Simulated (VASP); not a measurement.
# Bi (Fm-3m) in VASP: further runs

The runs below take Bi through electric field gradients, with PBE.

Everything below comes from runs of VASP 6.6.1. Logs are shortened: lines on timing, memory, paths and dates and some standing lists are left out, and cuts for length are marked.

## Step 1: The cell of the first run

It takes space group Fm-3m (No. 225, cubic). Conventional cell: a = 4.944 Å, b = 4.944 Å, c = 4.944 Å, α = 90.00°, β = 90.00°, γ = 90.00°. Within 4.6 Å of Bi (site symmetry m-3m) lie 12 Bi at 3.50 Å.

## Step 2: Electric field gradients, PBE (volume scaled by 0.95)

Input file INCAR:

```
SYSTEM = Bi
ALGO     = Normal         ! electronic algorithm
EDIFF    = 1E-8           ! SCF threshold, eV
ENCUT    = 520            ! plane-wave cutoff, eV
GGA      = PE             ! functional
ISIF     = 2              ! what is computed and relaxed
ISMEAR   = -1             ! smearing method
LASPH    = .True.         ! aspherical terms in the spheres
LCHARG   = .False.        ! write CHGCAR
LEFG     = .True.       
LREAL    = .False.        ! projectors in reciprocal space
LWAVE    = .False.        ! write WAVECAR
NBANDS   = 14             ! bands
NELM     = 60             ! most SCF steps
PREC     = Accurate       ! precision mode
SIGMA    = 0.05           ! smearing width, eV
```

Input file KPOINTS:

```
k-points
0
Gamma
  16 16 16
  0 0 0
```

Input file POSCAR:

```
Bi
1.0
    0.0000000000      2.4720203478      2.4720203478
    2.4720203478      0.0000000000      2.4720203478
    2.4720203478      2.4720203478      0.0000000000
Bi
1
Direct
    0.0000000000      0.0000000000      0.0000000000
```

Potentials or basis: VASP PAW PBE potentials, release 64 (Bi_d).

Started as:

```console
$ cat potpaw_PBE.64/Bi_d/POTCAR > POTCAR
$ mpirun -np 1 vasp_std > vasp.out
```

OUTCAR:

```text
SYSTEM = Bi
   EDIFF = 1E-8
   ENCUT = 520
   GGA = PE
   ISIF = 2
   ISMEAR = -1
   LASPH = .True.
   LREAL = .False.
   NELM = 60
   PREC = Accurate

 ion  position               nearest neighbor table
   1  0.000  0.000  0.000-

  LATTYP: Found a face centered cubic cell.
 ALAT       =     4.9440406956

  Lattice vectors:

 A1 = (   0.0000000000,   2.4720203478,   2.4720203478)
 A2 = (   2.4720203478,   0.0000000000,   2.4720203478)
 A3 = (   2.4720203478,   2.4720203478,   0.0000000000)

Analysis of symmetry for initial positions (statically):
=====================================================================
 Subroutine PRICEL returns:
 Original cell was already a primitive cell.

 Routine SETGRP: Setting up the symmetry group for a
 face centered cubic supercell.

 Subroutine GETGRP returns: Found 48 space group operations
 (whereof 48 operations were pure point group operations)
 out of a pool of 48 trial point group operations.

The static configuration has the point symmetry O_h .

Analysis of symmetry for dynamics (positions and initial velocities):
=====================================================================
 Subroutine PRICEL returns:
 Original cell was already a primitive cell.

 Routine SETGRP: Setting up the symmetry group for a
 face centered cubic supercell.

 Subroutine GETGRP returns: Found 48 space group operations
 (whereof 48 operations were pure point group operations)
 out of a pool of 48 trial point group operations.

The dynamic configuration has the point symmetry O_h .

 Subroutine INISYM returns: Found 48 space group operations
 (whereof 48 operations are pure point group operations),
 and found     1 'primitive' translations

----------------------------------------------------------------------------------------

                                     Primitive cell

  volume of cell :      30.2125

  direct lattice vectors                    reciprocal lattice vectors
     0.000000000  2.472020348  2.472020348    -0.202263707  0.202263707  0.202263707
     2.472020348  0.000000000  2.472020348     0.202263707 -0.202263707  0.202263707
     2.472020348  2.472020348  0.000000000     0.202263707  0.202263707 -0.202263707

  length of vectors
     3.495964702  3.495964702  3.495964702     0.350331018  0.350331018  0.350331018

  position of ions in fractional coordinates (direct lattice)
     0.000000000  0.000000000  0.000000000

  ion indices of the primitive-cell ions
   primitive index   ion index
                 1           1

----------------------------------------------------------------------------------------

 KPOINTS: k-points

Automatic generation of k-mesh.
 Grid dimensions read from file:
 generate k-points for:   16   16   16

 Generating k-lattice:

  Cartesian coordinates                     Fractional coordinates (reciprocal lattice)
    -0.012641482  0.012641482  0.012641482     0.062500000  0.000000000  0.000000000
     0.012641482 -0.012641482  0.012641482     0.000000000  0.062500000  0.000000000
     0.012641482  0.012641482 -0.012641482     0.000000000  0.000000000  0.062500000

  Length of vectors
     0.021895689  0.021895689  0.021895689

  Shift w.r.t. Gamma in fractional coordinates (k-lattice)
     0.000000000  0.000000000  0.000000000

 Subroutine IBZKPT returns following result:
 ===========================================

 Found    145 irreducible k-points:

 Following reciprocal coordinates:
            Coordinates               Weight
  0.000000  0.000000  0.000000      1.000000
  0.062500  0.000000  0.000000      8.000000
  0.125000  0.000000  0.000000      8.000000
  0.187500  0.000000  0.000000      8.000000
  0.250000  0.000000  0.000000      8.000000
  0.312500  0.000000  0.000000      8.000000
[... 16 lines left out ...]
 -0.125000  0.062500  0.000000     24.000000
 -0.062500  0.062500  0.000000     12.000000
 [... further k-points ...]
   k-points           NKPTS =    145   k-points in BZ     NKDIM =    145   number of bands    NBANDS=     14
   number of dos      NEDOS =    301   number of ions     NIONS =      1
   total plane-waves  NPLWV =  21952
   dimension x,y,z NGX =    28 NGY =   28 NGZ =   28
   dimension x,y,z NGXF=    56 NGYF=   56 NGZF=   56
   ions per type =               1
   NGX,Y,Z   is equivalent  to a cutoff of  13.32, 13.32, 13.32 a.u.
   NGXF,Y,Z  is equivalent  to a cutoff of  26.63, 26.63, 26.63 a.u.
 SYSTEM =  Bi
   PREC   = accura    normal or accurate (medium, high low for compatibility)
   ISTART =      0    job   : 0-new  1-cont  2-samecut
   ICHARG =      2    charge: 1-file 2-atom 10-const
   ISPIN  =      1    spin polarized calculation?
   LNONCOLLINEAR =      F non collinear calculations
   LSORBIT =      F    spin-orbit coupling
   LASPH  =      T    aspherical Exc in radial PAW
   ENCUT  =  520.0 eV  38.22 Ry    6.18 a.u.   6.50  6.50  6.50*2*pi/ulx,y,z
   NELM   =     60;   NELMIN=  2; NELMDL= -5     # of ELM steps
   EDIFF  = 0.1E-07   stopping-criterion for ELM
   LREAL  =      F    real-space projection
   EDIFFG = 0.1E-06   stopping-criterion for IOM
   NSW    =      0    number of steps for IOM
   IBRION =     -1    ionic relax: 0-MD 1-quasi-New 2-CG
   NFREE  =      0    steps in history (QN), initial steepest desc. (CG)
   ISIF   =      2    stress and relaxation
   ISYM   =      2    0-nonsym 1-usesym 2-fastsym
   POTIM  = 0.5000    time-step for ionic-motion
   TEBEG  =    0.0;   TEEND  =   0.0 temperature during run
   PSTRESS=    0.0 pullay stress
   NELECT =      15.0000    total number of electrons
   NUPDOWN=      -1.0000    fix difference up-down
   EMIN   =  10.00;   EMAX   =-10.00  energy-range for DOS
   EFERMI =   0.00;   METHOD = LEGACY
   ISMEAR =    -1;   SIGMA  =   0.05  broadening in eV -4-tet -1-fermi 0-gaus
   EFERMI_NEDOS =   21; number of points for ismear=-14 and -15
   IALGO  =     38    algorithm
   IMIX   =      4    mixing-type and parameters
     AMIX     =   0.40;   BMIX     =  1.00
     AMIX_MAG =   1.60;   BMIX_MAG =  1.00
  volume/ion in A,a.u.               =      30.21       203.88
  Fermi-wavevector in a.u.,A,eV,Ry     =   1.296313  2.449676 22.863603  1.680427
  Thomas-Fermi vector in A             =   2.427777
   LORBIT       =      0    0 simple, 1 ext, 2 COOP (PROOUT), +10 PAW based schemes
   GGA     = PE    functional components
   LHFCALC =     F    Hartree Fock is set to
   AEXX    =    0.0000 exact exchange contribution
   IVDW    =     0    specifies the selected vdW correction
   LEPSILON=     F    determine dielectric tensor
   LRPA    =     F    only Hartree local field effects (RPA)
 non-spin polarized calculation
  energy-cutoff  :      520.00
  volume of cell :       30.21
 maximum number of plane-waves:       869
 NGX is ok and might be reduce to    28
   NGX = 13   NGY = 13   NGZ = 13

 number of electron      15.0000002 magnetization

 Free energy of the ion-electron system (eV)
  ---------------------------------------------------
  ext. energy  EPLUGINS =         0.00000000
  ---------------------------------------------------
  free energy    TOTEN  =        -3.69191661 eV

  energy without entropy =       -3.68422352  energy(sigma->0) =       -3.68807006

 E-fermi :   8.4033     XC(G=0): -10.4381

 val. band max:        8.3972720751   @ k =  -0.4375   0.5000   0.0625
 cond. band min:       8.4046426539   @ k =   0.2500   0.2500   0.0000
 fundamental gap:      0.0073705788
 Fermi energy:         8.4032862241

 k-point     1 :       0.0000    0.0000    0.0000
  band No.  band energies     occupation
      1     -14.7459      2.00000
      2     -14.7459      2.00000
      3     -14.7459      2.00000
      4     -14.6681      2.00000
      5     -14.6681      2.00000
      6      -5.4388      2.00000
      7      13.5242      0.00000
      8      13.5242      0.00000
      9      13.5242      0.00000
     10      17.4209      0.00000
     11      17.5728      0.00000
     12      19.3372      0.00000
     13      19.3372      0.00000
     14      19.3372      0.00000
[... 375 lines left out ...]
 k-point    24 :      -0.0625    0.0625    0.0000
  band No.  band energies     occupation
      1     -14.7461      2.00000
      2     -14.7385      2.00000
      3     -14.7344      2.00000
      4     -14.6712      2.00000
      5     -14.6645      2.00000
      6      -5.2525      2.00000
      7      11.8253      0.00000
      8      12.7487      0.00000
      9      13.5557      0.00000
     10      16.9512      0.00000
     11      18.3931      0.00000
     12      19.4403      0.00000
     13      20.3406      0.00000
     14      20.9269      0.00000

 [... further k-points ...]

------------------------ aborting loop because EDIFF is reached ----------------------------------------

  FORCE on cell =-STRESS in cart. coord.  units (eV):
  Direction    XX          YY          ZZ          XY          YZ          ZX
  --------------------------------------------------------------------------------------
  -------------------------------------------------------------------------------------
  Total        0.5422238      0.5422238      0.5422238      0.0000000     -0.0000000      0.0000000
  in kB       28.7543170     28.7543170     28.7543170      0.0000000     -0.0000000      0.0000000
  external PRESSURE =      28.7543170 kB  Pullay stress =       0.0000000 kB

 VOLUME and BASIS-vectors are now :
 -----------------------------------------------------------------------------
  energy-cutoff  :      520.00
  volume of cell :       30.21
      direct lattice vectors                 reciprocal lattice vectors
     0.000000000  2.472020348  2.472020348    -0.202263707  0.202263707  0.202263707
     2.472020348  0.000000000  2.472020348     0.202263707 -0.202263707  0.202263707
     2.472020348  2.472020348  0.000000000     0.202263707  0.202263707 -0.202263707

 POSITION                                       TOTAL-FORCE (eV/Angst)
 -----------------------------------------------------------------------------------
      0.00000      0.00000      0.00000        -0.000000      0.000000     -0.000000
 -----------------------------------------------------------------------------------
    total drift:                               -0.000000     -0.000000     -0.000000

  FREE ENERGIE OF THE ION-ELECTRON SYSTEM (eV)
  ---------------------------------------------------
  free  energy   TOTEN  =        -3.6919166084 eV

  energy  without entropy=       -3.6842235154  energy(sigma->0) =       -3.68807006

 Electric field gradients (V/A^2)
---------------------------------------------------------------------
 ion       V_xx      V_yy      V_zz      V_xy      V_xz      V_yz
---------------------------------------------------------------------
   1      -0.000     0.000     0.000    -0.001    -0.001    -0.001
---------------------------------------------------------------------

 Electric field gradients after diagonalization (V/A^2)
 (convention: |V_zz| > |V_xx| > |V_yy|)
----------------------------------------------------------------------
 ion       V_xx      V_yy      V_zz     asymmetry (V_yy - V_xx)/ V_zz
----------------------------------------------------------------------
   1       0.001     0.001    -0.002       0.000
----------------------------------------------------------------------

           NMR quadrupolar parameters

 Cq : quadrupolar parameter    Cq=e*Q*V_zz/h
 eta: asymmetry parameters     (V_yy - V_xx)/ V_zz
 Q  : nuclear electric quadrupole moment in mb (millibarn)
----------------------------------------------------------------------
 ion       Cq(MHz)       eta       Q (mb)
----------------------------------------------------------------------
   1      -0.000       0.000       1.000
----------------------------------------------------------------------
```

Wall time 26 s (1 thread of Intel Xeon 6975P-C (Granite Rapids), shared host); peak memory 0.19 GiB.

What came out:

```yaml
Free_energy: -3.6919 eV
Pressure: 2.9 GPa
```

Caveat: without QUAD_EFG the Cq values of the log hold for a quadrupole moment of 1 mb, not for the nuclei; spin-orbit coupling is left out, which moves the levels of the heavy elements.

## Step 3: Electric field gradients, PBE (volume scaled by 0.975)

Input file INCAR:

```
  PREC = Accurate
  ENCUT = 520
  EDIFF = 1E-8
  ISMEAR = -1
  SIGMA = 0.05
  LREAL = F
  LASPH = T
  NELM = 80
  ALGO = Normal
  ISIF = 2
  LWAVE = F
  LCHARG = F
  GGA = PE
  LEFG = T
  NBANDS = 14
```

Input file KPOINTS:

```
regular mesh
0
Gamma
  16 16 16
```

Input file POSCAR:

```
Bi
1.0
    0.0000000000      2.4935172559      2.4935172559
    2.4935172559      0.0000000000      2.4935172559
    2.4935172559      2.4935172559      0.0000000000
Bi
1
Direct
    0.0000000000      0.0000000000      0.0000000000
```

Potentials or basis: VASP PAW PBE potentials, release 64 (Bi_d).

Started as:

```console
$ cat potpaw_PBE.64/Bi_d/POTCAR > POTCAR
$ mpirun -np 1 vasp_std > vasp.out
```

OUTCAR:

```text
PREC = Accurate
   ENCUT = 520
   EDIFF = 1E-8
   ISMEAR = -1
   LREAL = F
   LASPH = T
   NELM = 80
   ISIF = 2
   GGA = PE

 ion  position               nearest neighbor table
   1  0.000  0.000  0.000-

  LATTYP: Found a face centered cubic cell.
 ALAT       =     4.9870345118

  Lattice vectors:

 A1 = (   0.0000000000,   2.4935172559,   2.4935172559)
 A2 = (   2.4935172559,   0.0000000000,   2.4935172559)
 A3 = (   2.4935172559,   2.4935172559,   0.0000000000)

Analysis of symmetry for initial positions (statically):
=====================================================================
 Subroutine PRICEL returns:
 Original cell was already a primitive cell.

 Routine SETGRP: Setting up the symmetry group for a
 face centered cubic supercell.

 Subroutine GETGRP returns: Found 48 space group operations
 (whereof 48 operations were pure point group operations)
 out of a pool of 48 trial point group operations.

The static configuration has the point symmetry O_h .

Analysis of symmetry for dynamics (positions and initial velocities):
=====================================================================
 Subroutine PRICEL returns:
 Original cell was already a primitive cell.

 Routine SETGRP: Setting up the symmetry group for a
 face centered cubic supercell.

 Subroutine GETGRP returns: Found 48 space group operations
 (whereof 48 operations were pure point group operations)
 out of a pool of 48 trial point group operations.

The dynamic configuration has the point symmetry O_h .

 Subroutine INISYM returns: Found 48 space group operations
 (whereof 48 operations are pure point group operations),
[... 161 lines left out ...]
     11      17.1093      0.00000
     12      18.8702      0.00000
     13      18.8702      0.00000
     14      18.8702      0.00000
[... 377 lines left out ...]
      1     -15.0563      2.00000
      2     -15.0494      2.00000
      3     -15.0456      2.00000
      4     -14.9883      2.00000
      5     -14.9821      2.00000
      6      -5.4038      2.00000
      7      11.3584      0.00000
      8      12.2832      0.00000
      9      13.0428      0.00000
     10      16.6009      0.00000
     11      17.7920      0.00000
     12      18.9751      0.00000
     13      19.8362      0.00000
     14      20.5072      0.00000

 [... further k-points ...]

------------------------ aborting loop because EDIFF is reached ----------------------------------------

  FORCE on cell =-STRESS in cart. coord.  units (eV):
  Direction    XX          YY          ZZ          XY          YZ          ZX
  --------------------------------------------------------------------------------------
  -------------------------------------------------------------------------------------
  Total        0.2514820      0.2514820      0.2514820      0.0000000     -0.0000000      0.0000000
  in kB       12.9942248     12.9942248     12.9942248      0.0000000     -0.0000000      0.0000000
  external PRESSURE =      12.9942248 kB  Pullay stress =       0.0000000 kB

 VOLUME and BASIS-vectors are now :
 -----------------------------------------------------------------------------
  energy-cutoff  :      520.00
  volume of cell :       31.01
      direct lattice vectors                 reciprocal lattice vectors
     0.000000000  2.493517256  2.493517256    -0.200519968  0.200519968  0.200519968
     2.493517256  0.000000000  2.493517256     0.200519968 -0.200519968  0.200519968
     2.493517256  2.493517256  0.000000000     0.200519968  0.200519968 -0.200519968

 POSITION                                       TOTAL-FORCE (eV/Angst)
 -----------------------------------------------------------------------------------
      0.00000      0.00000      0.00000         0.000000     -0.000000      0.000000
 -----------------------------------------------------------------------------------
    total drift:                               -0.000000     -0.000000     -0.000000

  FREE ENERGIE OF THE ION-ELECTRON SYSTEM (eV)
  ---------------------------------------------------
  free  energy   TOTEN  =        -3.7025922751 eV

  energy  without entropy=       -3.6948284628  energy(sigma->0) =       -3.69871037

 Electric field gradients (V/A^2)
---------------------------------------------------------------------
 ion       V_xx      V_yy      V_zz      V_xy      V_xz      V_yz
---------------------------------------------------------------------
   1       0.000     0.000    -0.000    -0.000    -0.000    -0.000
---------------------------------------------------------------------

 Electric field gradients after diagonalization (V/A^2)
 (convention: |V_zz| > |V_xx| > |V_yy|)
----------------------------------------------------------------------
 ion       V_xx      V_yy      V_zz     asymmetry (V_yy - V_xx)/ V_zz
----------------------------------------------------------------------
   1       0.000     0.000    -0.001       0.000
----------------------------------------------------------------------

           NMR quadrupolar parameters

 Cq : quadrupolar parameter    Cq=e*Q*V_zz/h
 eta: asymmetry parameters     (V_yy - V_xx)/ V_zz
 Q  : nuclear electric quadrupole moment in mb (millibarn)
----------------------------------------------------------------------
 ion       Cq(MHz)       eta       Q (mb)
----------------------------------------------------------------------
   1      -0.000       0.000       1.000
----------------------------------------------------------------------
```

OSZICAR:

```text
N       E                     dE             d eps       ncg     rms          rms(c)
DAV:   1     0.114602777474E+03    0.11460E+03   -0.76202E+03  4102   0.124E+03
DAV:   2     0.292592208369E+01   -0.11168E+03   -0.10807E+03  4390   0.342E+02
DAV:   3    -0.355048409741E+01   -0.64764E+01   -0.64487E+01  4978   0.793E+01
DAV:   4    -0.370032913396E+01   -0.14985E+00   -0.14980E+00  5294   0.129E+01
DAV:   5    -0.370660189906E+01   -0.62728E-02   -0.62726E-02  5630   0.240E+00    0.438E-01
DAV:   6    -0.370304087058E+01    0.35610E-02   -0.73575E-03  5528   0.116E+00    0.266E-01
DAV:   7    -0.370253981469E+01    0.50106E-03   -0.48581E-03  5326   0.944E-01    0.800E-02
DAV:   8    -0.370259262533E+01   -0.52811E-04   -0.51093E-04  5302   0.333E-01    0.101E-02
DAV:   9    -0.370259227793E+01    0.34740E-06   -0.12080E-05  5832   0.482E-02    0.444E-03
DAV:  10    -0.370259219702E+01    0.80910E-07   -0.12614E-06  5158   0.108E-02    0.597E-04
DAV:  11    -0.370259226200E+01   -0.64976E-07   -0.92516E-08  5450   0.421E-03    0.128E-04
DAV:  12    -0.370259227440E+01   -0.12404E-07   -0.47522E-09  3614   0.997E-04    0.472E-05
DAV:  13    -0.370259227514E+01   -0.73760E-09   -0.10951E-09  3422   0.470E-04
   1 F= -.37025923E+01 E0= -.36987104E+01  d E =-.776381E-02
```

stdout:

```text
POSCAR found type information on POSCAR Bi
 POSCAR found :  1 types and       1 ions
 scaLAPACK will be used
 LDA part: xc-table for (Slater+PW92), standard interpolation
 POSCAR, INCAR and KPOINTS ok, starting setup
 FFT: planning ... GRIDC
 FFT: planning ... GRID_SOFT
 FFT: planning ... GRID
 WAVECAR not read
 entering main loop
ion   1
```

Wall time 24 s (1 thread of Intel Xeon 6975P-C (Granite Rapids), shared host); peak memory 0.19 GiB.

Results:

- Free energy: -3.7026 eV
- Pressure: 1.3 GPa

Caveat: without QUAD_EFG the Cq values of the log hold for a quadrupole moment of 1 mb, not for the nuclei; spin-orbit coupling is left out, which moves the levels of the heavy elements.

(Part 1 of 2 ends here.)
